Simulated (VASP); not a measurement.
# HC4 in VASP: further runs

HC4 is run at these levels: PBE+D3(BJ); tasks: single point.

Program: VASP 6.6.1. These are calculated values, not measurements. Logs are shortened: lines on timing, memory, paths and dates and some standing lists are left out, and cuts for length are marked.

### Step 1. The cell of the first run

The cell holds a slab with vacuum, 10 atoms: a = 4.931 Å, b = 4.931 Å, c = 18.000 Å, α = 90.00°, β = 90.00°, γ = 120.00°.

### Step 2. Single point, PBE+D3(BJ)

File INCAR:

```
PREC = Accurate ; ENCUT = 520
EDIFF = 1E-6 ; ISMEAR = 0
SIGMA = 0.1 ; LREAL = False
LASPH = True ; NELM = 80
ALGO = Normal ; ISIF = 2
LWAVE = False ; LCHARG = False
LDIPOL = True ; IDIPOL = 3
DIPOL = 0.5 0.5 0.227 ; GGA = PE
IVDW = 12 ; NBANDS = 28
```

File KPOINTS:

```
Automatic mesh
0
Gamma
  6 6 1
```

File POSCAR:

```
HC4
1.0
    4.9314011428      0.0000000001      0.0000000000
   -2.4657005715      4.2707186659      0.0000000000
    0.0000000000      0.0000000000     18.0000000000
C H
8 2
Direct
    0.1666666667      0.3333333333      0.2222222222
    0.1666666667      0.8333333333      0.2222222222
    0.6666666667      0.3333333333      0.2222222222
    0.6666666667      0.8333333333      0.2222222222
    0.3333333333      0.1666666667      0.2222222222
    0.3333333333      0.6666666667      0.2222222222
    0.8333333333      0.1666666667      0.2222222222
    0.8333333333      0.6666666667      0.2222222222
    0.1840954590      0.1840961602      0.2472222222
    0.3159045410      0.3159038398      0.2472222222
```

Potentials or basis: VASP PAW PBE potentials, release 64 (C, H).

Run with:

```console
> cat potpaw_PBE.64/C/POTCAR potpaw_PBE.64/H/POTCAR > POTCAR
> mpirun -np 1 vasp_std > vasp.out
```

OUTCAR:

```text
PREC = Accurate
   ENCUT = 520
   EDIFF = 1E-6
   ISMEAR = 0
   LREAL = False
   LASPH = True
   NELM = 80
   ISIF = 2
   GGA = PE
   IVDW = 12
 IVDW          = 12

 ion  position               nearest neighbor table
   1  0.167  0.333  0.222-   9 0.90  10 0.90   5 1.42   7 1.42   6 1.42
   2  0.167  0.833  0.222-   6 1.42   8 1.42   5 1.42
   3  0.667  0.333  0.222-   7 1.42   5 1.42   8 1.42
   4  0.667  0.833  0.222-   8 1.42   6 1.42   7 1.42
   5  0.333  0.167  0.222-  10 0.90   9 0.90   1 1.42   3 1.42   2 1.42
   6  0.333  0.667  0.222-   2 1.42   4 1.42   1 1.42
   7  0.833  0.167  0.222-   3 1.42   1 1.42   4 1.42
   8  0.833  0.667  0.222-   4 1.42   2 1.42   3 1.42
   9  0.184  0.184  0.247-  10 0.65   1 0.90   5 0.90
  10  0.316  0.316  0.247-   9 0.65   5 0.90   1 0.90

  LATTYP: Found a hexagonal cell.
 ALAT       =     4.9314011428
 C/A-ratio  =     3.6500782392

  Lattice vectors:

 A1 = (   4.9314011428,   0.0000000001,   0.0000000000)
 A2 = (  -2.4657005715,   4.2707186659,   0.0000000000)
 A3 = (   0.0000000000,   0.0000000000,  18.0000000000)

Analysis of symmetry for initial positions (statically):
=====================================================================
 Subroutine PRICEL returns:
 Original cell was already a primitive cell.

 Routine SETGRP: Setting up the symmetry group for a
 hexagonal supercell.

 Subroutine GETGRP returns: Found  4 space group operations
 (whereof  2 operations were pure point group operations)
 out of a pool of 24 trial point group operations.

The static configuration has the point symmetry C_1h.
 The point group associated with its full space group is C_2v.

Analysis of symmetry for dynamics (positions and initial velocities):
=====================================================================
 Subroutine PRICEL returns:
 Original cell was already a primitive cell.

 Routine SETGRP: Setting up the symmetry group for a
 hexagonal supercell.

 Subroutine GETGRP returns: Found  4 space group operations
 (whereof  2 operations were pure point group operations)
 out of a pool of 24 trial point group operations.

The dynamic configuration has the point symmetry C_1h.
 The point group associated with its full space group is C_2v.

 Subroutine INISYM returns: Found  4 space group operations
 (whereof  2 operations are pure point group operations),
 and found     1 'primitive' translations

----------------------------------------------------------------------------------------

                                     Primitive cell

  volume of cell :     379.0913

  direct lattice vectors                    reciprocal lattice vectors
     4.931401143  0.000000000  0.000000000     0.202782124  0.117076314  0.000000000
    -2.465700572  4.270718666  0.000000000    -0.000000000  0.234152628  0.000000000
     0.000000000  0.000000000 18.000000000     0.000000000  0.000000000  0.055555556

  length of vectors
     4.931401143  4.931401143 18.000000000     0.234152628  0.234152628  0.055555556

  position of ions in fractional coordinates (direct lattice)
     0.166666667  0.333333333  0.222222222
     0.166666667  0.833333333  0.222222222
     0.666666667  0.333333333  0.222222222
     0.666666667  0.833333333  0.222222222
     0.333333333  0.166666667  0.222222222
     0.333333333  0.666666667  0.222222222
     0.833333333  0.166666667  0.222222222
     0.833333333  0.666666667  0.222222222
     0.184095459  0.184096160  0.247222222
     0.315904541  0.315903840  0.247222222

  ion indices of the primitive-cell ions
   primitive index   ion index
                 1           1
                 2           2
                 3           3
                 4           4
                 5           5
                 6           6
                 7           7
                 8           8
                 9           9
                10          10

----------------------------------------------------------------------------------------

 KPOINTS: Automatic mesh

Automatic generation of k-mesh.
 Grid dimensions read from file:
 generate k-points for:    6    6    1

 Generating k-lattice:

  Cartesian coordinates                     Fractional coordinates (reciprocal lattice)
     0.033797021  0.019512719  0.000000000     0.166666667  0.000000000  0.000000000
    -0.000000000  0.039025438  0.000000000     0.000000000  0.166666667  0.000000000
     0.000000000  0.000000000  0.055555556     0.000000000  0.000000000  1.000000000

  Length of vectors
     0.039025438  0.039025438  0.055555556

  Shift w.r.t. Gamma in fractional coordinates (k-lattice)
     0.000000000  0.000000000  0.000000000

 Subroutine IBZKPT returns following result:
 ===========================================

 Found     13 irreducible k-points:

 Following reciprocal coordinates:
            Coordinates               Weight
  0.000000  0.000000  0.000000      1.000000
  0.166667  0.000000  0.000000      4.000000
 -0.166667  0.166667  0.000000      2.000000
  0.333333  0.000000  0.000000      4.000000
 -0.333333  0.333333  0.000000      2.000000
  0.500000  0.000000  0.000000      2.000000
  0.500000  0.500000  0.000000      1.000000
  0.166667  0.166667  0.000000      2.000000
 -0.166667  0.333333  0.000000      4.000000
  0.333333  0.166667  0.000000      4.000000
 -0.166667  0.500000  0.000000      4.000000
  0.500000  0.333333  0.000000      4.000000
  0.333333  0.333333  0.000000      2.000000
   k-points           NKPTS =     13   k-points in BZ     NKDIM =     13   number of bands    NBANDS=     28
   number of dos      NEDOS =    301   number of ions     NIONS =     10
   total plane-waves  NPLWV = 224000
   dimension x,y,z NGX =    40 NGY =   40 NGZ =  140
   dimension x,y,z NGXF=    80 NGYF=   80 NGZF=  280
   ions per type =               8   2
   NGX,Y,Z   is equivalent  to a cutoff of  13.48, 13.48, 12.93 a.u.
   NGXF,Y,Z  is equivalent  to a cutoff of  26.97, 26.97, 25.86 a.u.
 SYSTEM =  unknown system
   PREC   = accura    normal or accurate (medium, high low for compatibility)
   ISTART =      0    job   : 0-new  1-cont  2-samecut
   ICHARG =      2    charge: 1-file 2-atom 10-const
   ISPIN  =      1    spin polarized calculation?
   LNONCOLLINEAR =      F non collinear calculations
   LSORBIT =      F    spin-orbit coupling
   LASPH  =      T    aspherical Exc in radial PAW
   ENCUT  =  520.0 eV  38.22 Ry    6.18 a.u.   9.17  9.17 33.47*2*pi/ulx,y,z
   NELM   =     80;   NELMIN=  2; NELMDL= -5     # of ELM steps
   EDIFF  = 0.1E-05   stopping-criterion for ELM
   LREAL  =      F    real-space projection
   EDIFFG = 0.1E-04   stopping-criterion for IOM
   NSW    =      0    number of steps for IOM
   IBRION =     -1    ionic relax: 0-MD 1-quasi-New 2-CG
   NFREE  =      0    steps in history (QN), initial steepest desc. (CG)
   ISIF   =      2    stress and relaxation
   ISYM   =      2    0-nonsym 1-usesym 2-fastsym
   POTIM  = 0.5000    time-step for ionic-motion
   TEBEG  =    0.0;   TEEND  =   0.0 temperature during run
   PSTRESS=    0.0 pullay stress
   NELECT =      34.0000    total number of electrons
   NUPDOWN=      -1.0000    fix difference up-down
   EMIN   =  10.00;   EMAX   =-10.00  energy-range for DOS
   EFERMI =   0.00;   METHOD = LEGACY
   ISMEAR =     0;   SIGMA  =   0.10  broadening in eV -4-tet -1-fermi 0-gaus
   EFERMI_NEDOS =   21; number of points for ismear=-14 and -15
   IALGO  =     38    algorithm
   IMIX   =      4    mixing-type and parameters
     AMIX     =   0.40;   BMIX     =  1.00
     AMIX_MAG =   1.60;   BMIX_MAG =  1.00
  volume/ion in A,a.u.               =      37.91       255.82
  Fermi-wavevector in a.u.,A,eV,Ry     =   0.732802  1.384795  7.306308  0.536999
  Thomas-Fermi vector in A             =   1.825354
   LORBIT       =      0    0 simple, 1 ext, 2 COOP (PROOUT), +10 PAW based schemes
   GGA     = PE    functional components
   LHFCALC =     F    Hartree Fock is set to
   AEXX    =    0.0000 exact exchange contribution
   IVDW    =    12    specifies the selected vdW correction
   LEPSILON=     F    determine dielectric tensor
   LRPA    =     F    only Hartree local field effects (RPA)
 non-spin polarized calculation
 Gauss-broadening in eV      SIGMA  =   0.10
  energy-cutoff  :      520.00
  volume of cell :      379.09
 maximum number of plane-waves:     10258
 NGX is ok and might be reduce to    40

 dipolmoment           0.000000      0.000000      0.000002 electrons x Angstroem

 number of electron      33.9999997 magnetization

 dipolmoment           0.000000      0.000000     -0.091695 electrons x Angstroem

 Free energy of the ion-electron system (eV)
  ---------------------------------------------------
  ext. energy  EPLUGINS =         0.00000000
  ---------------------------------------------------
  free energy    TOTEN  =       -60.53214859 eV

  energy without entropy =      -60.52341474  energy(sigma->0) =      -60.52778167

 E-fermi :  -1.2460     XC(G=0):  -2.4669

 val. band max:       -1.3434797360   @ k =   0.1667   0.0000   0.0000
 cond. band min:      -1.2128713733   @ k =   0.3333   0.0000   0.0000
 fundamental gap:      0.1306083627
 Fermi energy:        -1.2460255807

 k-point     1 :       0.0000    0.0000    0.0000
  band No.  band energies     occupation
      1     -31.2330      2.00000
      2     -20.9548      2.00000
      3     -17.6869      2.00000
      4     -17.5402      2.00000
      5     -16.9925      2.00000
      6     -16.1655      2.00000
[... 20 lines left out ...]
     27       4.1830      0.00000
     28       5.3260      0.00000
[... 342 lines left out ...]
 k-point    13 :       0.3333    0.3333    0.0000
  band No.  band energies     occupation
      1     -31.2166      2.00000
      2     -20.4065      2.00000
      3     -20.3198      2.00000
      4     -17.7147      2.00000
      5     -15.6559      2.00000
      6     -15.1846      2.00000
[... 20 lines left out ...]
     27       4.3850      0.00000
     28       4.5970      0.00000

------------------------ aborting loop because EDIFF is reached ----------------------------------------

 vacuum level on the upper side and lower side of the slab       (xc-potential included)        -0.475         0.260

 Edisp (eV)   -0.80947

 E8    (eV) :    -0.2437

  FORCE on cell =-STRESS in cart. coord.  units (eV):
  Direction    XX          YY          ZZ          XY          YZ          ZX
  --------------------------------------------------------------------------------------
  -------------------------------------------------------------------------------------
  Total      33.04218    24.22809    15.37692    -7.63323     0.00000     0.00000
  in kB     139.64825   102.39670    64.98845   -32.26079     0.00000     0.00000
  external pressure =      102.34 kB  Pullay stress =        0.00 kB

 VOLUME and BASIS-vectors are now :
 -----------------------------------------------------------------------------
  energy-cutoff  :      520.00
  volume of cell :      379.09
      direct lattice vectors                 reciprocal lattice vectors
     4.931401143  0.000000000  0.000000000     0.202782124  0.117076314  0.000000000
    -2.465700572  4.270718666  0.000000000    -0.000000000  0.234152628  0.000000000
     0.000000000  0.000000000 18.000000000     0.000000000  0.000000000  0.055555556

 POSITION                                       TOTAL-FORCE (eV/Angst)
 -----------------------------------------------------------------------------------
      0.00000      1.42357      4.00000       -21.814616     12.594674    -16.747100
     -1.23285      3.55893      4.00000        -0.300665     -2.541954     -0.160149
      2.46570      1.42357      4.00000         2.051064      1.531361     -0.160149
      1.23285      3.55893      4.00000        -0.248746      0.143614     -0.143387
      1.23285      0.71179      4.00000        21.814616    -12.594674    -16.747100
     -0.00000      2.84715      4.00000         0.300665      2.541954     -0.160149
      3.69855      0.71179      4.00000        -2.051064     -1.531361     -0.160149
      2.46570      2.84715      4.00000         0.248746     -0.143614     -0.143387
      0.45392      0.78622      4.45000       -10.103410    -17.499620     17.210785
      0.77893      1.34914      4.45000        10.103410     17.499620     17.210785
 -----------------------------------------------------------------------------------
    total drift:                               -0.001180      0.002485      0.000783

  FREE ENERGIE OF THE ION-ELECTRON SYSTEM (eV)
  ---------------------------------------------------
  free  energy   TOTEN  =       -61.3416212377 eV

  energy  without entropy=      -61.3328873935  energy(sigma->0) =      -61.33725432

 vacuum level on the upper side and lower side of the slab         1.339         2.070
```

It took 6.4 min on 1 thread of Intel Xeon 6975P-C (Granite Rapids), shared host; peak memory 0.53 GiB.

What came out:

```
Free energy                : -61.3416 eV
Largest force              : 30.248 eV/Å
Band gap on the k mesh     : zero (bands 17 and 18 overlap by 0.73 eV)
Dispersion energy per atom : -0.081 eV
```

Forces in eV/Å, atoms in the order of the input:
```
C   -21.815  12.595 -16.747
C    -0.301  -2.542  -0.160
C     2.051   1.531  -0.160
C    -0.249   0.144  -0.143
C    21.815 -12.595 -16.747
C     0.301   2.542  -0.160
C    -2.051  -1.531  -0.160
C     0.249  -0.144  -0.143
H   -10.103 -17.500  17.211
H    10.103  17.500  17.211
```

### Step 3. Single point, PBE+D3(BJ)

File INCAR:

```
SYSTEM = HC4
  PREC = Accurate
  ENCUT = 520
  EDIFF = 1E-7
  ISMEAR = 0
  SIGMA = 0.1
  LREAL = .False.
  LASPH = .True.
  NELM = 100
  ALGO = Normal
  ISIF = 2
  LWAVE = .False.
  LCHARG = .False.
  LDIPOL = .True.
  IDIPOL = 3
  DIPOL = 0.5 0.5 0.234
  GGA = PE
  IVDW = 12
  NBANDS = 28
```

File KPOINTS:

```
regular mesh
0
Gamma
  6 6 1
  0 0 0
```

POSCAR, as its differences from that of step 2:

```diff
@@ -16,3 +16,3 @@
     0.8333333333      0.6666666667      0.2222222222
-    0.1840954590      0.1840961602      0.2472222222
-    0.3159045410      0.3159038398      0.2472222222
+    0.1840954590      0.1840961602      0.2827777778
+    0.3159045410      0.3159038398      0.2827777778
```

Potentials or basis: VASP PAW PBE potentials, release 64 (C, H).

Run with:

```console
> cat potpaw_PBE.64/C/POTCAR potpaw_PBE.64/H/POTCAR > POTCAR
> mpirun -np 1 vasp_std > vasp.out
```

It took 7.2 min on 1 thread of Intel Xeon 6975P-C (Granite Rapids), shared host; peak memory 0.53 GiB.

The run converged. Its results:

```yaml
Free_energy: -73.7239 eV
Largest_force: 9.211 eV/Å
Band_gap_on_the_k_mesh: zero (bands 17 and 18 overlap by 0.03 eV)
Dispersion_energy_per_atom: -0.081 eV
```

Forces on the atoms (eV/Å):
```
C   -4.760  2.748 -4.977
C   -0.212 -0.527 -0.573
C    0.351  0.447 -0.573
C   -0.166  0.096  0.120
C    4.760 -2.748 -4.977
C    0.212  0.527 -0.573
C   -0.351 -0.447 -0.573
C    0.166 -0.096  0.120
H   -3.493 -6.050  6.002
H    3.493  6.050  6.002
```

Levels at points of the mesh, in eV from the Fermi level:
```csv
k point,band 13,band 14,band 15,band 16,band 17,band 18,band 19,band 20,band 21,band 22
"(0.00, 0.00, 0.00)",-4.03,-4.03,-3.75,-3.10,-1.07,0.13,0.25,1.27,3.10,3.38
"(0.50, 0.00, 0.00)",-6.51,-5.74,-4.58,-4.06,-0.81,1.45,2.21,3.75,4.84,5.20
"(0.50, 0.50, 0.00)",-6.27,-5.96,-4.97,-3.65,0.06,1.04,1.95,4.08,4.37,5.20
```

### Step 4. Single point, PBE+D3(BJ)

File INCAR:

```
PREC = Accurate ; ENCUT = 520
EDIFF = 1E-6 ; ISMEAR = 0
SIGMA = 0.1 ; LREAL = False
LASPH = True ; NELM = 100
ALGO = Normal ; ISIF = 2
LWAVE = False ; LCHARG = False
LDIPOL = True ; IDIPOL = 3
DIPOL = 0.5 0.5 0.262 ; GGA = PE
IVDW = 12 ; NBANDS = 28
```

File KPOINTS:

```
regular mesh
0
Gamma
  6 6 1
```

POSCAR, as its differences from that of step 3:

```diff
@@ -16,3 +16,3 @@
     0.8333333333      0.6666666667      0.2222222222
-    0.1840954590      0.1840961602      0.2827777778
-    0.3159045410      0.3159038398      0.2827777778
+    0.1840954590      0.1840961602      0.4222222222
+    0.3159045410      0.3159038398      0.4222222222
```

Run with:

```console
> cat potpaw_PBE.64/C/POTCAR potpaw_PBE.64/H/POTCAR > POTCAR
> mpirun -np 1 vasp_std > vasp.out
```

Wall time 8.6 min (1 thread of Intel Xeon 6975P-C (Granite Rapids), shared host); peak memory 0.53 GiB.

Results (log left out):

- Free energy: -81.0984 eV
- Largest force: 4.886 eV/Å
- Band gap on the k mesh: zero (filled and empty bands touch)
- Dispersion energy per atom: -0.075 eV

Forces on the atoms (eV/Å):
```
C    0.002 -0.001  0.001
C    0.001  0.004  0.005
C   -0.004 -0.003  0.005
C   -0.001  0.001  0.006
C   -0.002  0.001  0.001
C   -0.001 -0.004  0.005
C    0.004  0.003  0.005
C    0.001 -0.001  0.006
H   -2.443 -4.232 -0.017
H    2.443  4.232 -0.017
```

Levels at points of the mesh, in eV from the Fermi level:
```
           k point  band 15  band 16  band 17  band 18  band 19  band 20
(0.00, 0.00, 0.00)    -2.36    -2.36    -2.36     1.67     1.68     1.68
(0.50, 0.00, 0.00)    -5.05    -2.74    -2.74     2.82     2.82     4.03
(0.50, 0.50, 0.00)    -5.06    -2.74    -2.74     2.82     2.82     4.45
```

### Step 5. Overview

```csv
cell,gap on the mesh (eV),largest force (eV/Å)
"as given, atomic positions A",none,30.25
"as given, atomic positions B",none,9.21
"as given, atomic positions C",none,4.89
```

Alike in all rows: task single point; level PBE+D3(BJ); potentials or basis VASP PAW PBE potentials, release 64 (C, H); no spin polarisation; k mesh 6 × 6 × 1; cutoff (eV) 520; smearing gaussian 0.1 eV.

Absolute energies hang on the potentials; compare differences alone.

The gap in the log of VASP goes by the Fermi energy; the results here count the filled bands.